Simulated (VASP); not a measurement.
# BeC2 (I4/mmm) in VASP: a series of runs

Runs on BeC2. Level: LDA. Tasks: single point, relaxation of cell and atoms.

All numbers are computed with VASP 6.6.1; they aren't measurements. Logs are shortened: lines on timing, memory, paths and dates and some standing lists are left out, and cuts for length are marked.

### 1 The cell of the first run

Symmetry: I4/mmm, No. 139, tetragonal system. Conventional cell: a = 3.510 Å, b = 3.510 Å, c = 4.643 Å, α = 90.00°, β = 90.00°, γ = 90.00°. Be (site symmetry 4/mmm) has 2 C at 1.70 Å within 2.3 Å. Within 1.7 Å of C (site symmetry 4mm) lie 1 C at 1.24 Å and 1 Be at 1.70 Å.

### 2 Single point, LDA

The input, INCAR:

```
PREC     = Accurate       # precision mode
ENCUT    = 520            # plane-wave cutoff, eV
EDIFF    = 1E-6           # SCF threshold, eV
ISMEAR   = 0              # smearing method
SIGMA    = 0.01           # smearing width, eV
LREAL    = F              # projectors in reciprocal space
LASPH    = T              # aspherical terms in the spheres
NELM     = 100            # most SCF steps
ALGO     = Normal         # electronic algorithm
ISIF     = 2              # what is computed and relaxed
LWAVE    = F              # write WAVECAR
LCHARG   = F              # write CHGCAR
GGA      = CA             # functional
NBANDS   = 12             # bands
```

The input, KPOINTS:

```
regular mesh
0
Gamma
  12 12 12
```

The input, POSCAR:

```
BeC2
1.0
   -1.7547912106      1.7547912106      2.3216744874
    1.7547912106     -1.7547912106      2.3216744874
    1.7547912106      1.7547912106     -2.3216744874
Be C
1 2
Direct
    0.0000000000      0.0000000000      0.0000000000
    0.6340402598      0.6340402598      0.0000000000
    0.3659597402      0.3659597402      0.0000000000
```

Potentials or basis: VASP PAW LDA potentials, release 64 (Be, C).

Run with:

```sh
> cat potpaw_LDA.64/Be/POTCAR potpaw_LDA.64/C/POTCAR > POTCAR
> mpirun -np 1 vasp_std > vasp.out
```

OUTCAR:

```text
PREC = Accurate
   ENCUT = 520
   EDIFF = 1E-6
   ISMEAR = 0
   LREAL = F
   LASPH = T
   NELM = 100
   ISIF = 2
   GGA = CA

 ion  position               nearest neighbor table
   1  0.000  0.000  0.000-   2 1.70   3 1.70
   2  0.634  0.634  0.000-   3 1.24   1 1.70
   3  0.366  0.366  0.000-   2 1.24   1 1.70

  LATTYP: Found a body centered tetragonal cell.
 ALAT       =     3.5095824212
 C/A-ratio  =     1.3230488467

  Lattice vectors:

 A1 = (  -1.7547912106,   1.7547912106,   2.3216744874)
 A2 = (   1.7547912106,  -1.7547912106,   2.3216744874)
 A3 = (   1.7547912106,   1.7547912106,  -2.3216744874)

Analysis of symmetry for initial positions (statically):
=====================================================================
 Subroutine PRICEL returns:
 Original cell was already a primitive cell.

 Routine SETGRP: Setting up the symmetry group for a
 body centered tetragonal supercell.

 Subroutine GETGRP returns: Found 16 space group operations
 (whereof 16 operations were pure point group operations)
 out of a pool of 16 trial point group operations.

The static configuration has the point symmetry D_4h.

Analysis of symmetry for dynamics (positions and initial velocities):
=====================================================================
 Subroutine PRICEL returns:
 Original cell was already a primitive cell.

 Routine SETGRP: Setting up the symmetry group for a
 body centered tetragonal supercell.

 Subroutine GETGRP returns: Found 16 space group operations
 (whereof 16 operations were pure point group operations)
 out of a pool of 16 trial point group operations.

The dynamic configuration has the point symmetry D_4h.

 Subroutine INISYM returns: Found 16 space group operations
 (whereof 16 operations are pure point group operations),
 and found     1 'primitive' translations

----------------------------------------------------------------------------------------

                                     Primitive cell

  volume of cell :      28.5965

  direct lattice vectors                    reciprocal lattice vectors
    -1.754791211  1.754791211  2.321674487     0.000000000  0.284934183  0.215361801
     1.754791211 -1.754791211  2.321674487     0.284934183  0.000000000  0.215361801
     1.754791211  1.754791211 -2.321674487     0.284934183  0.284934183  0.000000000

  length of vectors
[... 94 lines left out ...]
   PSTRESS=    0.0 pullay stress
   NELECT =      10.0000    total number of electrons
   NUPDOWN=      -1.0000    fix difference up-down
   EMIN   =  10.00;   EMAX   =-10.00  energy-range for DOS
   EFERMI =   0.00;   METHOD = LEGACY
   ISMEAR =     0;   SIGMA  =   0.01  broadening in eV -4-tet -1-fermi 0-gaus
   EFERMI_NEDOS =   21; number of points for ismear=-14 and -15
   IALGO  =     38    algorithm
   IMIX   =      4    mixing-type and parameters
     AMIX     =   0.40;   BMIX     =  1.00
     AMIX_MAG =   1.60;   BMIX_MAG =  1.00
  volume/ion in A,a.u.               =       9.53        64.33
  Fermi-wavevector in a.u.,A,eV,Ry     =   1.153376  2.179564 18.099494  1.330275
  Thomas-Fermi vector in A             =   2.290020
   LORBIT       =      0    0 simple, 1 ext, 2 COOP (PROOUT), +10 PAW based schemes
   GGA     = CA    functional components
   LHFCALC =     F    Hartree Fock is set to
   AEXX    =    0.0000 exact exchange contribution
   IVDW    =     0    specifies the selected vdW correction
   LEPSILON=     F    determine dielectric tensor
   LRPA    =     F    only Hartree local field effects (RPA)
 non-spin polarized calculation
 Gauss-broadening in eV      SIGMA  =   0.01
  energy-cutoff  :      520.00
  volume of cell :       28.60
 maximum number of plane-waves:       789
 NGX is ok and might be reduce to    28
   NGX = 13   NGY = 13   NGZ = 13

 number of electron      10.0000000 magnetization

 Free energy of the ion-electron system (eV)
  ---------------------------------------------------
  ext. energy  EPLUGINS =         0.00000000
  ---------------------------------------------------
  free energy    TOTEN  =       -21.67126729 eV

  energy without entropy =      -21.67126729  energy(sigma->0) =      -21.67126729

 E-fermi :   2.8255     XC(G=0): -10.4599

 val. band max:        2.7131873291   @ k =   0.5000   0.5000   0.2500
 cond. band min:       4.5040662923   @ k =   0.5000   0.5000  -0.0000
 fundamental gap:      1.7908789631
 Fermi energy:         2.8255217423

 k-point     1 :       0.0000    0.0000    0.0000
  band No.  band energies     occupation
      1     -11.5824      2.00000
      2      -1.7784      2.00000
      3      -0.3396      2.00000
      4       2.6440      2.00000
      5       2.6440      2.00000
      6       6.6699      0.00000
      7       6.6699      0.00000
      8      10.7861      0.00000
      9      10.7861      0.00000
     10      12.8474      0.00000
     11      15.1999      0.00000
     12      16.2577      0.00000
[... 331 lines left out ...]
 k-point    24 :      -0.4167    0.1667    0.0000
  band No.  band energies     occupation
      1     -10.5068      2.00000
      2      -3.5164      2.00000
      3      -1.3441      2.00000
      4       0.8506      2.00000
      5       1.7457      2.00000
      6       6.3605      0.00000
      7       7.7201      0.00000
      8      10.4004      0.00000
      9      12.1694      0.00000
     10      13.2568      0.00000
     11      17.9165      0.00000
     12      20.0624      0.00000

 [... further k-points ...]

------------------------ aborting loop because EDIFF is reached ----------------------------------------

  FORCE on cell =-STRESS in cart. coord.  units (eV):
  Direction    XX          YY          ZZ          XY          YZ          ZX
  --------------------------------------------------------------------------------------
  -------------------------------------------------------------------------------------
  Total        0.2067469      0.2067469      0.2293678      0.0000000     -0.0000000     -0.0000000
  in kB       11.5834374     11.5834374     12.8508174      0.0000000     -0.0000000     -0.0000000
  external PRESSURE =      12.0058974 kB  Pullay stress =       0.0000000 kB

 VOLUME and BASIS-vectors are now :
 -----------------------------------------------------------------------------
  energy-cutoff  :      520.00
  volume of cell :       28.60
      direct lattice vectors                 reciprocal lattice vectors
    -1.754791211  1.754791211  2.321674487     0.000000000  0.284934183  0.215361801
     1.754791211 -1.754791211  2.321674487     0.284934183  0.000000000  0.215361801
     1.754791211  1.754791211 -2.321674487     0.284934183  0.284934183  0.000000000

 POSITION                                       TOTAL-FORCE (eV/Angst)
 -----------------------------------------------------------------------------------
      0.00000      0.00000      0.00000        -0.000000     -0.000000      0.000000
      0.00000      0.00000      2.94407        -0.000000     -0.000000      0.125781
      0.00000      0.00000      1.69928         0.000000      0.000000     -0.125781
 -----------------------------------------------------------------------------------
    total drift:                                0.000000     -0.000000     -0.000000

  FREE ENERGIE OF THE ION-ELECTRON SYSTEM (eV)
  ---------------------------------------------------
  free  energy   TOTEN  =       -21.6712672892 eV

  energy  without entropy=      -21.6712672892  energy(sigma->0) =      -21.67126729
```

stdout:

```text
POSCAR found type information on POSCAR BeC
 POSCAR found :  2 types and       3 ions
 scaLAPACK will be used
 LDA part: xc-table for (Slater(with rela. corr.)+CA(PZ))
 , standard interpolation
 POSCAR, INCAR and KPOINTS ok, starting setup
 FFT: planning ... GRIDC
 FFT: planning ... GRID_SOFT
 FFT: planning ... GRID
 WAVECAR not read
 entering main loop
```

Run time: 39 s. Hardware: 1 thread of Intel Xeon Platinum 8259CL at 2.50GHz (Skylake/Cascade Lake), shared host; peak memory 0.17 GiB.

What came out:

```
Free energy            : -21.6713 eV
Pressure               : 1.2 GPa
Largest force          : 0.126 eV/Å
Band gap on the k mesh : 1.79 eV (least direct gap 2.70 eV)
```

Forces in eV/Å, atoms in the order of the input:
```
Be   0.000  0.000  0.000
C    0.000  0.000  0.126
C    0.000  0.000 -0.126
```

Levels at points of the mesh, in eV from the valence-band top:
```tsv
k point	band 2	band 3	band 4	band 5	band 6	band 7	band 8	band 9
(0.00, 0.00, 0.00)	-4.49	-3.05	-0.07	-0.07	3.96	3.96	8.07	8.07
(0.50, 0.00, 0.00)	-7.01	-3.53	-1.37	-0.80	3.14	3.59	9.49	9.49
(0.50, 0.50, 0.00)	-5.62	-5.16	-3.46	-0.91	1.79	7.41	9.21	10.12
(0.50, 0.50, 0.50)	-7.60	-3.45	-3.45	-2.00	6.65	6.99	8.65	8.65
```

A k mesh can miss the band edges.

### 3 Relaxation of cell and atoms, LDA, target pressure 1 GPa, at which the enthalpy is minimised

This run uses another cell than the first one, of 9.76 Å³/atom.

The input, INCAR:

```
SYSTEM = BeC2
ALGO = Normal ; EDIFF = 1E-7
EDIFFG = -0.001 ; ENCUT = 600
GGA = CA ; IBRION = 2
ISIF = 3 ; ISMEAR = 0
LASPH = .True. ; LCHARG = .False.
LREAL = .False. ; LWAVE = .False.
NELM = 80 ; NSW = 80
PREC = Accurate ; PSTRESS = 10.0
SIGMA = 0.01
```

The input, KPOINTS:

```
k-points
0
Gamma
  12 12 12
  0 0 0
```

The input, POSCAR:

```
BeC2
1.0
   -1.7757233718      1.7757233718      2.3208842340
    1.7757233718     -1.7757233718      2.3208842340
    1.7757233718      1.7757233718     -2.3208842340
Be C
1 2
Direct
    0.0000000000      0.0000000000      0.0000000000
    0.6340594767      0.6340594767      0.0000000000
    0.3659405233      0.3659405233      0.0000000000
```

Potentials or basis: VASP PAW LDA potentials, release 64 (Be, C).

Run with:

```sh
> cat potpaw_LDA.64/Be/POTCAR potpaw_LDA.64/C/POTCAR > POTCAR
> mpirun -np 1 vasp_std > vasp.out
```

OUTCAR:

```text
SYSTEM = BeC2
   EDIFF = 1E-7
   EDIFFG = -0.001
   ENCUT = 600
   GGA = CA
   IBRION = 2
   ISIF = 3
   ISMEAR = 0
   LASPH = .True.
   LREAL = .False.
   NELM = 80
   NSW = 80
   PREC = Accurate
   PSTRESS = 10.0

 ion  position               nearest neighbor table
   1  0.000  0.000  0.000-   2 1.70   3 1.70
   2  0.634  0.634  0.000-   3 1.24   1 1.70
   3  0.366  0.366  0.000-   2 1.24   1 1.70

  LATTYP: Found a body centered tetragonal cell.
 ALAT       =     3.5514467436
 C/A-ratio  =     1.3070077642

  Lattice vectors:

 A1 = (  -1.7757233718,   1.7757233718,   2.3208842340)
 A2 = (   1.7757233718,  -1.7757233718,   2.3208842340)
 A3 = (   1.7757233718,   1.7757233718,  -2.3208842340)

Analysis of symmetry for initial positions (statically):
[... 385 lines left out ...]
 val. band max:        2.7131659442   @ k =  -0.1667   0.1667   0.1667
 cond. band min:       4.4987975320   @ k =   0.5000   0.5000  -0.0000
 fundamental gap:      1.7856315878
 Fermi energy:         2.7728821501

 k-point     1 :       0.0000    0.0000    0.0000
  band No.  band energies     occupation
      1     -11.5801      2.00000
      2      -1.7773      2.00000
      3      -0.3587      2.00000
      4       2.6517      2.00000
      5       2.6517      2.00000
      6       6.6589      0.00000
      7       6.6589      0.00000
      8      10.7783      0.00000
      9      10.7783      0.00000
[... 265 lines left out ...]
 k-point    24 :      -0.4167    0.1667    0.0000
  band No.  band energies     occupation
      1     -10.5033      2.00000
      2      -3.5217      2.00000
      3      -1.3507      2.00000
      4       0.8484      2.00000
      5       1.7482      2.00000
      6       6.3482      0.00000
      7       7.7120      0.00000
      8      10.4025      0.00000
      9      12.1776      0.00000

 [... further k-points ...]

------------------------ aborting loop because EDIFF is reached ----------------------------------------

  FORCE on cell =-STRESS in cart. coord.  units (eV):
  Direction    XX          YY          ZZ          XY          YZ          ZX
  --------------------------------------------------------------------------------------
  -------------------------------------------------------------------------------------
  Total        0.1801557      0.1801557      0.1796579      0.0000000      0.0000000      0.0000000
  in kB       10.0948043     10.0948043     10.0669139      0.0000000      0.0000000      0.0000000
  external PRESSURE =       0.0855075 kB  Pullay stress =      10.0000000 kB
[... 22 lines left out ...]
  energy  without entropy=      -21.6756704576  energy(sigma->0) =      -21.67567046

  enthalpy is  TOTEN    =       -21.4972066810 eV   P V=        0.1784637766

 reached required accuracy - stopping structural energy minimisation
```

Wall time 3.6 min (1 thread of Intel Xeon Platinum 8259CL at 2.50GHz (Skylake/Cascade Lake), shared host); peak memory 0.18 GiB.

Results:

| Item | Value |
| --- | --- |
| Free energy | -21.6757 eV |
| Relaxed volume | 9.53 Å³/atom |
| Relaxed cell | a = 3.398 Å, b = 3.398 Å, c = 3.398 Å, α = 117.78°, β = 117.78°, γ = 93.88° |
| Space group after relaxing (to 0.1 Å) | I4/mmm (No. 139) |
| Energy change on relaxing (the run minimises the enthalpy) | +0.7 meV/atom |
| Ionic steps | 15 |
| Pressure after relaxing | 1.0 GPa |
| Band gap on the k mesh | 1.79 eV (least direct gap 2.68 eV) |

The path:
```tsv
step	energy change (eV)	largest force (eV/Å)	pressure (GPa)	volume (Å³)
1	0.0000	0.1173	0.00	29.27
2	0.0028	0.6195	-0.02	29.02
3	0.0000	0.1438	-0.02	29.18
4	0.0007	0.0156	1.10	29.01
5	0.0005	0.0109	0.92	29.03
6	0.0005	0.0083	0.92	28.99
7	0.0008	0.0006	0.95	28.84
8	0.0023	0.0143	1.03	28.55
9	0.0019	0.0122	1.01	28.60
10	0.0020	0.0129	1.01	28.59
11	0.0020	0.0710	0.85	28.59
12	0.0020	0.0000	0.99	28.59
13	0.0020	0.0010	0.99	28.59
14	0.0020	0.0009	0.99	28.59
15	0.0020	0.0006	1.01	28.59
```

Final structure:
```cif
data_structure
_symmetry_space_group_name_H-M 'P 1'
_symmetry_Int_Tables_number 1
_cell_length_a 3.3977
_cell_length_b 3.3977
_cell_length_c 3.3977
_cell_angle_alpha 117.784
_cell_angle_beta 117.784
_cell_angle_gamma 93.882
_cell_volume 28.59
loop_
_atom_site_label
_atom_site_type_symbol
_atom_site_fract_x
_atom_site_fract_y
_atom_site_fract_z
_atom_site_occupancy
Be1 Be 0.00000 0.00000 0.00000 1
C1 C 0.63426 0.63426 0.00000 1
C2 C 0.36574 0.36574 0.00000 1
```

Caveat: the cell is relaxed towards a set pressure, so the run minimises the enthalpy, not the energy.
